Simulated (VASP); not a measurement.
Si2Mo:

```
Si Mo
1.0
     3.58273    1.98407    8.16535
    -1.88322    1.01128    4.11806
    -0.02927   -2.04170    4.11008
Si Mo
4 2
Direct
  0.10210 0.15719 0.27856
  0.39899 0.75056 0.78498
  0.61301 0.21237 0.22852
  0.88747 0.75895 0.78684
  0.00044 0.99655 0.99596
  0.50539 0.01041 0.96163
```

```yaml
Program: VASP 6.6.1
Task: relaxation of cell and atoms
Functional: PBEsol
Potentials_or_basis: VASP PAW PBE potentials, release 64 (Si, Mo_sv)
Cutoff: 600 eV
k_mesh: 4 × 6 × 6
Occupations: fermi-dirac, width 0.05 eV
Spin: no spin polarisation
```

At the start: pressure 3.0 GPa; volume 15.29 Å³/atom.

Problem. Where does the relaxation end?

Solution. Over 47 steps the energy falls by 271.9 meV/atom and the volume is 15.03 Å³/atom (-1.7 %); space group P1 (No. 1, to 0.1 Å) before, C2/m (No. 12, to 0.1 Å).

The path:
```tsv
step	energy change (eV)	largest force (eV/Å)	pressure (GPa)	volume (Å³)
1	0.0000	3.0664	3.04	91.77
3	-0.5453	0.8600	-4.71	94.61
5	-0.6847	0.5061	1.53	91.04
7	-0.7184	0.3124	-0.48	91.90
9	-0.7437	0.4812	0.78	91.06
11	-0.7706	0.6669	0.47	91.17
13	-0.7965	0.9518	0.16	91.38
15	-0.8405	1.1856	-0.65	91.93
17	-0.8969	1.0087	-0.49	91.70
19	-1.0396	1.1277	0.58	90.90
21	-1.1323	0.8101	-0.16	91.04
23	-0.9753	2.3646	3.37	90.06
25	-1.2841	1.0085	0.29	90.60
27	-1.4037	0.9502	-0.51	90.67
29	-1.5187	0.5722	0.06	89.91
31	-1.5806	0.4250	0.66	89.60
33	-1.6172	0.2105	-1.02	90.59
35	-1.6239	0.1569	0.49	89.93
37	-1.6280	0.1359	-0.31	90.35
39	-1.6306	0.0637	0.05	90.20
41	-1.6313	0.0644	-0.05	90.23
43	-1.6316	0.0204	0.07	90.18
45	-1.6316	0.0136	-0.08	90.23
47	-1.6317	0.0076	0.02	90.19
```

Final structure:
```xyz
6
Lattice="3.5053 2.0333 7.8902 -1.9891 0.7616 4.1116 -0.3268 -2.1042 4.1118" Properties=species:S:1:pos:R:3 pbc="T T T"
Si   -0.0416   -0.0726    2.3177
Si   -0.4414   -0.3028    9.7643
Si    1.7495    0.9681    6.9752
Si    1.2729    0.6897   12.9970
Mo   -1.9830   -1.1982    8.0111
Mo    1.4999    0.8229    4.0706
```

Caveat: the PAW data sets were made with another functional, which shifts forces and pressure a little.

The PBEsol cell relaxation behind this (6 atoms in its input) needed 1.9 h (wall time) on one MPI rank of Intel Xeon 6975P-C (Granite Rapids). Launch command: `mpirun -np 1 vasp_std > vasp.out`. The host was shared with other jobs, which can slow a run.
